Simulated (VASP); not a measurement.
# B3C (R-3m) in VASP: relaxation of cell and atoms with PBE

Aim: the relaxation of cell and atoms of B3C with PBE.

Everything below comes from runs of VASP 6.6.1. Logs are shortened: lines on timing, memory, paths and dates and some standing lists are left out, and cuts for length are marked.

### Step 1. The cell of the first run

Symmetry: R-3m, No. 166, trigonal system. Conventional cell: a = 4.084 Å, b = 4.084 Å, c = 14.000 Å, α = 90.00°, β = 90.00°, γ = 120.00°. Within 2.1 Å of B (site symmetry m) lie 1 C at 1.57 Å and 4 B at 1.77 to 1.82 Å. C (site symmetry 3m) has 1 C at 1.52 Å and 3 B at 1.57 Å within 2.0 Å.

### Step 2. Relaxation of cell and atoms, PBE

Contents of INCAR:

```
PREC = Accurate
ENCUT = 600
EDIFF = 1E-6
ISMEAR = 0
SIGMA = 0.1
LREAL = F
LASPH = T
NELM = 60
ALGO = Normal
ISIF = 3
LWAVE = F
LCHARG = F
GGA = PE
IBRION = 2
NSW = 100
EDIFFG = -0.01
```

Contents of KPOINTS:

```
Automatic mesh
0
Gamma
  12 12 12
```

Contents of POSCAR:

```
B3C
1.0
    2.0420264398      1.1789645147      4.6668097791
   -2.0420264398      1.1789645147      4.6668097791
    0.0000000000     -2.3579290294      4.6668097791
B C
6 2
Direct
    0.2348095183      0.8020266861      0.8020266861
    0.8020266861      0.8020266861      0.2348095183
    0.8020266861      0.2348095183      0.8020266861
    0.1979733139      0.7651904817      0.1979733139
    0.1979733139      0.1979733139      0.7651904817
    0.7651904817      0.1979733139      0.1979733139
    0.4457600768      0.4457600768      0.4457600768
    0.5542399232      0.5542399232      0.5542399232
```

Potentials or basis: VASP PAW PBE potentials, release 64 (B, C).

The run is started by

```sh
$ cat potpaw_PBE.64/B/POTCAR potpaw_PBE.64/C/POTCAR > POTCAR
$ mpirun -np 1 vasp_std > vasp.out
```

OUTCAR:

```text
PREC = Accurate
   ENCUT = 600
   EDIFF = 1E-6
   ISMEAR = 0
   LREAL = F
   LASPH = T
   NELM = 60
   ISIF = 3
   GGA = PE
   IBRION = 2
   NSW = 100
   EDIFFG = -0.01

 ion  position               nearest neighbor table
   1  0.235  0.802  0.802-   8 1.57   2 1.77   3 1.77   4 1.82   5 1.82
   2  0.802  0.802  0.235-   8 1.57   3 1.77   1 1.77   6 1.82   4 1.82
   3  0.802  0.235  0.802-   8 1.57   2 1.77   1 1.77   6 1.82   5 1.82
   4  0.198  0.765  0.198-   7 1.57   5 1.77   6 1.77   1 1.82   2 1.82
   5  0.198  0.198  0.765-   7 1.57   6 1.77   4 1.77   3 1.82   1 1.82
   6  0.765  0.198  0.198-   7 1.57   5 1.77   4 1.77   3 1.82   2 1.82
   7  0.446  0.446  0.446-   8 1.52   5 1.57   6 1.57   4 1.57
   8  0.554  0.554  0.554-   7 1.52   2 1.57   3 1.57   1 1.57

  LATTYP: Found a trigonal (rhomboedric) cell.
 ALAT       =     5.2286654915
 COS(alpha) =     0.6949500200

  Lattice vectors:

 A1 = (   2.0420264398,   1.1789645147,   4.6668097791)
 A2 = (  -2.0420264398,   1.1789645147,   4.6668097791)
 A3 = (   0.0000000000,  -2.3579290294,   4.6668097791)

Analysis of symmetry for initial positions (statically):
=====================================================================
 Subroutine PRICEL returns:
 Original cell was already a primitive cell.

 Routine SETGRP: Setting up the symmetry group for a
 trigonal (rhombohedral) supercell.

 Subroutine GETGRP returns: Found 12 space group operations
 (whereof 12 operations were pure point group operations)
 out of a pool of 12 trial point group operations.

The static configuration has the point symmetry D_3d.

Analysis of symmetry for dynamics (positions and initial velocities):
=====================================================================
 Subroutine PRICEL returns:
 Original cell was already a primitive cell.

 Routine SETGRP: Setting up the symmetry group for a
 trigonal (rhombohedral) supercell.

 Subroutine GETGRP returns: Found 12 space group operations
 (whereof 12 operations were pure point group operations)
 out of a pool of 12 trial point group operations.

The dynamic configuration has the point symmetry D_3d.

 Subroutine INISYM returns: Found 12 space group operations
 (whereof 12 operations are pure point group operations),
 and found     1 'primitive' translations

----------------------------------------------------------------------------------------

                                     Primitive cell

  volume of cell :      67.4114

  direct lattice vectors                    reciprocal lattice vectors
     2.042026440  1.178964515  4.666809779     0.244854812  0.141366992  0.071426381
    -2.042026440  1.178964515  4.666809779    -0.244854812  0.141366992  0.071426381
     0.000000000 -2.357929029  4.666809779     0.000000000 -0.282733983  0.071426381

  length of vectors
     5.228665492  5.228665492  5.228665491     0.291616586  0.291616586  0.291616586

  position of ions in fractional coordinates (direct lattice)
     0.234809518  0.802026686  0.802026686
     0.802026686  0.802026686  0.234809518
     0.802026686  0.234809518  0.802026686
     0.197973314  0.765190482  0.197973314
     0.197973314  0.197973314  0.765190482
     0.765190482  0.197973314  0.197973314
     0.445760077  0.445760077  0.445760077
     0.554239923  0.554239923  0.554239923

  ion indices of the primitive-cell ions
   primitive index   ion index
                 1           1
                 2           2
                 3           3
                 4           4
                 5           5
                 6           6
                 7           7
                 8           8

----------------------------------------------------------------------------------------

 KPOINTS: Automatic mesh

Automatic generation of k-mesh.
 Grid dimensions read from file:
 generate k-points for:   12   12   12

 Generating k-lattice:

  Cartesian coordinates                     Fractional coordinates (reciprocal lattice)
     0.020404568  0.011780583  0.005952198     0.083333333 -0.000000000  0.000000000
    -0.020404568  0.011780583  0.005952198    -0.000000000  0.083333333  0.000000000
     0.000000000 -0.023561165  0.005952198     0.000000000  0.000000000  0.083333333

  Length of vectors
     0.024301382  0.024301382  0.024301382

  Shift w.r.t. Gamma in fractional coordinates (k-lattice)
     0.000000000  0.000000000  0.000000000

 Subroutine IBZKPT returns following result:
 ===========================================

 Found    189 irreducible k-points:

 Following reciprocal coordinates:
            Coordinates               Weight
  0.000000  0.000000  0.000000      1.000000
  0.083333  0.000000  0.000000      6.000000
  0.166667  0.000000  0.000000      6.000000
  0.250000  0.000000  0.000000      6.000000
  0.333333  0.000000  0.000000      6.000000
  0.416667  0.000000  0.000000      6.000000
[... 16 lines left out ...]
  0.500000  0.166667  0.000000     12.000000
 -0.416667  0.166667 -0.000000     12.000000
 [... further k-points ...]
   k-points           NKPTS =    189   k-points in BZ     NKDIM =    189   number of bands    NBANDS=     18
   number of dos      NEDOS =    301   number of ions     NIONS =      8
   total plane-waves  NPLWV =  74088
   dimension x,y,z NGX =    42 NGY =   42 NGZ =   42
   dimension x,y,z NGXF=    84 NGYF=   84 NGZF=   84
   ions per type =               6   2
   NGX,Y,Z   is equivalent  to a cutoff of  13.35, 13.35, 13.35 a.u.
   NGXF,Y,Z  is equivalent  to a cutoff of  26.71, 26.71, 26.71 a.u.
 SYSTEM =  unknown system
   PREC   = accura    normal or accurate (medium, high low for compatibility)
   ISTART =      0    job   : 0-new  1-cont  2-samecut
   ICHARG =      2    charge: 1-file 2-atom 10-const
   ISPIN  =      1    spin polarized calculation?
   LNONCOLLINEAR =      F non collinear calculations
   LSORBIT =      F    spin-orbit coupling
   LASPH  =      T    aspherical Exc in radial PAW
   ENCUT  =  600.0 eV  44.10 Ry    6.64 a.u.  10.44 10.44 10.44*2*pi/ulx,y,z
   NELM   =     60;   NELMIN=  2; NELMDL= -5     # of ELM steps
   EDIFF  = 0.1E-05   stopping-criterion for ELM
   LREAL  =      F    real-space projection
   EDIFFG = -.1E-01   stopping-criterion for IOM
   NSW    =    100    number of steps for IOM
   IBRION =      2    ionic relax: 0-MD 1-quasi-New 2-CG
   NFREE  =      1    steps in history (QN), initial steepest desc. (CG)
   ISIF   =      3    stress and relaxation
   ISYM   =      2    0-nonsym 1-usesym 2-fastsym
   POTIM  = 0.5000    time-step for ionic-motion
   TEBEG  =    0.0;   TEEND  =   0.0 temperature during run
   PSTRESS=    0.0 pullay stress
   NELECT =      26.0000    total number of electrons
   NUPDOWN=      -1.0000    fix difference up-down
   EMIN   =  10.00;   EMAX   =-10.00  energy-range for DOS
   EFERMI =   0.00;   METHOD = LEGACY
   ISMEAR =     0;   SIGMA  =   0.10  broadening in eV -4-tet -1-fermi 0-gaus
   EFERMI_NEDOS =   21; number of points for ismear=-14 and -15
   IALGO  =     38    algorithm
   IMIX   =      4    mixing-type and parameters
     AMIX     =   0.40;   BMIX     =  1.00
     AMIX_MAG =   1.60;   BMIX_MAG =  1.00
  volume/ion in A,a.u.               =       8.43        56.86
  Fermi-wavevector in a.u.,A,eV,Ry     =   1.191667  2.251924 19.321218  1.420069
  Thomas-Fermi vector in A             =   2.327723
   LORBIT       =      0    0 simple, 1 ext, 2 COOP (PROOUT), +10 PAW based schemes
   GGA     = PE    functional components
   LHFCALC =     F    Hartree Fock is set to
   AEXX    =    0.0000 exact exchange contribution
   IVDW    =     0    specifies the selected vdW correction
   LEPSILON=     F    determine dielectric tensor
   LRPA    =     F    only Hartree local field effects (RPA)
 conjugate gradient relaxation of ions
 non-spin polarized calculation
 Gauss-broadening in eV      SIGMA  =   0.10
  energy-cutoff  :      600.00
  volume of cell :       67.41
 maximum number of plane-waves:      2269
 NGX is ok and might be reduce to    42

--------------------------------------- Ionic step        1  -------------------------------------------

 number of electron      26.0000000 magnetization

 Free energy of the ion-electron system (eV)
  ---------------------------------------------------
  ext. energy  EPLUGINS =         0.00000000
  ---------------------------------------------------
  free energy    TOTEN  =       -56.29950892 eV

  energy without entropy =      -56.29024200  energy(sigma->0) =      -56.29487546

------------------------ aborting loop because EDIFF is reached ----------------------------------------

  FORCE on cell =-STRESS in cart. coord.  units (eV):
  Direction    XX          YY          ZZ          XY          YZ          ZX
  --------------------------------------------------------------------------------------
  -------------------------------------------------------------------------------------
  Total       -0.1421014     -0.1421014     -0.1686952      0.0000000      0.0000000      0.0000000
  in kB       -3.3773449     -3.3773449     -4.0094053      0.0000000      0.0000000      0.0000000
  external PRESSURE =      -3.5880317 kB  Pullay stress =       0.0000000 kB
[... 279 lines left out ...]
  energy  without entropy=      -56.2940557816  energy(sigma->0) =      -56.29832692

--------------------------------------- Ionic step        8  -------------------------------------------

 number of electron      26.0000000 magnetization

 Free energy of the ion-electron system (eV)
  ---------------------------------------------------
  ext. energy  EPLUGINS =         0.00000000
  ---------------------------------------------------
  free energy    TOTEN  =       -56.30266593 eV

  energy without entropy =      -56.29417308  energy(sigma->0) =      -56.29841951

 E-fermi :   4.0644     XC(G=0): -10.6516

 val. band max:        4.0636492318   @ k =   0.4167   0.0833   0.0000
 cond. band min:       4.0806302311   @ k =   0.5000   0.1667   0.0833
 fundamental gap:      0.0169809993
 Fermi energy:         4.0644402064

 k-point     1 :       0.0000    0.0000    0.0000
  band No.  band energies     occupation
      1     -11.6114      2.00000
      2      -8.3669      2.00000
      3      -7.3885      2.00000
      4      -3.2548      2.00000
      5      -1.6322      2.00000
      6      -1.0845      2.00000
[... 10 lines left out ...]
     17      10.0734      0.00000
     18      10.0734      0.00000
[... 466 lines left out ...]
      2      -9.4738      2.00000
      3      -7.4462      2.00000
      4      -4.6486      2.00000
      5      -3.2401      2.00000
      6      -2.8016      2.00000
[... 10 lines left out ...]
     17      10.9219      0.00000
     18      11.8365      0.00000

 [... further k-points ...]

------------------------ aborting loop because EDIFF is reached ----------------------------------------

  FORCE on cell =-STRESS in cart. coord.  units (eV):
  Direction    XX          YY          ZZ          XY          YZ          ZX
  --------------------------------------------------------------------------------------
  -------------------------------------------------------------------------------------
  Total       -0.0028210     -0.0028210      0.0029918      0.0000000     -0.0000000      0.0000000
  in kB       -0.0672477     -0.0672477      0.0713191      0.0000000     -0.0000000      0.0000000
  external PRESSURE =      -0.0210588 kB  Pullay stress =       0.0000000 kB
[... 23 lines left out ...]
  FREE ENERGIE OF THE ION-ELECTRON SYSTEM (eV)
  ---------------------------------------------------
  free  energy   TOTEN  =       -56.3026659281 eV

  energy  without entropy=      -56.2941730846  energy(sigma->0) =      -56.29841951

 reached required accuracy - stopping structural energy minimisation
```

It took 19 min on 1 thread of Intel Xeon Platinum 8488C (Sapphire Rapids), shared host; peak memory 0.43 GiB.

What came out:

```yaml
Free_energy: -56.3027 eV
Relaxed_volume: 8.40 Å³/atom
Relaxed_cell: a = 5.237 Å, b = 5.237 Å, c = 5.237 Å, α = 45.76°, β = 45.76°, γ = 45.76°
Space_group_after_relaxing_to_0.1_Å: R-3m (No. 166)
Energy_gained_by_relaxing: 0.4 meV/atom
Ionic_steps: 8
Pressure_after_relaxing: 0.0 GPa
Band_gap_on_the_k_mesh: zero (bands 13 and 14 overlap by 2.64 eV)
```

Forces in eV/Å, atoms in the order of the input:
```
B   -0.002 -0.001  0.002
B    0.000  0.002  0.002
B    0.002 -0.001  0.002
B   -0.002  0.001 -0.002
B    0.000 -0.002 -0.002
B    0.002  0.001 -0.002
C    0.000  0.000 -0.002
C    0.000  0.000  0.002
```

The path:
| step | energy change (eV) | largest force (eV/Å) | pressure (GPa) | volume (Å³) |
| --- | --- | --- | --- | --- |
| 1 | 0.0000 | 0.0999 | -0.36 | 67.41 |
| 2 | -0.0019 | 0.0666 | 0.13 | 67.23 |
| 3 | -0.0019 | 0.0756 | 0.16 | 67.21 |
| 4 | -0.0024 | 0.1654 | 0.21 | 67.19 |
| 5 | -0.0026 | 0.0787 | 0.19 | 67.20 |
| 6 | -0.0031 | 0.0219 | -0.20 | 67.28 |
| 7 | -0.0031 | 0.0137 | -0.14 | 67.27 |
| 8 | -0.0032 | 0.0029 | 0.00 | 67.21 |

Final structure:
```cif
data_structure
_symmetry_space_group_name_H-M 'P 1'
_symmetry_Int_Tables_number 1
_cell_length_a 5.2372
_cell_length_b 5.2372
_cell_length_c 5.2372
_cell_angle_alpha 45.758
_cell_angle_beta 45.758
_cell_angle_gamma 45.758
_cell_volume 67.21
loop_
_atom_site_label
_atom_site_type_symbol
_atom_site_fract_x
_atom_site_fract_y
_atom_site_fract_z
_atom_site_occupancy
B1 B 0.23702 0.80168 0.80168 1
B2 B 0.80168 0.80168 0.23702 1
B3 B 0.80168 0.23702 0.80168 1
B4 B 0.19832 0.76298 0.19832 1
B5 B 0.19832 0.19832 0.76298 1
B6 B 0.76298 0.19832 0.19832 1
C1 C 0.44603 0.44603 0.44603 1
C2 C 0.55397 0.55397 0.55397 1
```

Levels at points of the mesh, in eV from the Fermi level:
```
           k point  band 9  band 10  band 11  band 12  band 13  band 14  band 15  band 16  band 17  band 18
(0.00, 0.00, 0.00)   -4.46    -4.23    -4.23    -1.57    -0.87    -0.87     4.35     5.73     6.01     6.01
(0.50, 0.00, 0.00)   -4.21    -2.97    -1.11    -0.56     0.65     0.83     4.30     4.91     6.80     7.60
(0.50, 0.50, 0.00)   -3.11    -2.99    -2.65    -2.05     1.07     1.10     3.86     4.44     6.93     7.93
(0.50, 0.50, 0.50)   -4.87    -2.89    -2.31    -2.31    -1.57    -1.57     4.88     4.88     5.49     6.00
```
